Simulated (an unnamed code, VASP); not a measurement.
# Mo in VASP and in the unnamed code

```xyz
1
Lattice="2.7355 0.0000 0.0000 -1.3678 2.3690 0.0000 0.0000 0.0000 2.5169" Properties=species:S:1:pos:R:3 pbc="T T T"
Mo    0.0000    0.0000    1.2584
```

Change from the starting cell: strain +0.000 along x and y, -0.015 along z, atoms carried along.

Alike in both runs: task single point; functional r2SCAN; k mesh 18 × 18 × 18; occupations gaussian, width 0.15 eV; no spin polarisation.

|  | VASP | unnamed code |
| --- | --- | --- |
| version | VASP 6.6.1 | unnamed code |
| potentials or method | VASP PAW PBE potentials, release 64 (Mo_sv) | scalar-relativistic, plane waves, PAW |
| plane-wave cutoff (eV) | 520 | 500 |
| valence electrons in the cell | 14 | 14 |

The unnamed code gave:

| Quantity | Value |
| --- | --- |
| gap on the k mesh at the Fermi level (eV) | none |
| pressure (GPa) | 3.9 |
| traceless stress, the component that is largest in VASP (GPa) | -0.04 |

**Question.** Estimate VASP's values.

**Answer.** gap on the k mesh at the Fermi level (eV): none; pressure (GPa): 5.0; traceless stress, the component that is largest in VASP (GPa): 0.20.

VASP's potentials were made for PBE, not for r2SCAN. A gap of «none» marks a metal or a gap that the smearing closes. With one functional, cell and mesh, what is left measures potentials, basis and numerics.

Time and hardware:

|  | VASP | unnamed code |
| --- | --- | --- |
| wall time | not given | 10 s |
| run on | 1 core | 1 thread |
| processor | Intel Xeon 6975P-C (Granite Rapids) | AMD EPYC 7R43 (Zen 3) |
| launch command | `mpirun -np 1 vasp_std > vasp.out` | `dft run input.yaml --threads 1 --pin off --max-ram 2560MiB --backend cpu --events-out ev --progress --plain --runs-dir out` |

Each run was timed once on a shared host, so it is rough. A run may also have computed things that aren't shown. The unnamed code was a development build. These times show the scale of the cost.
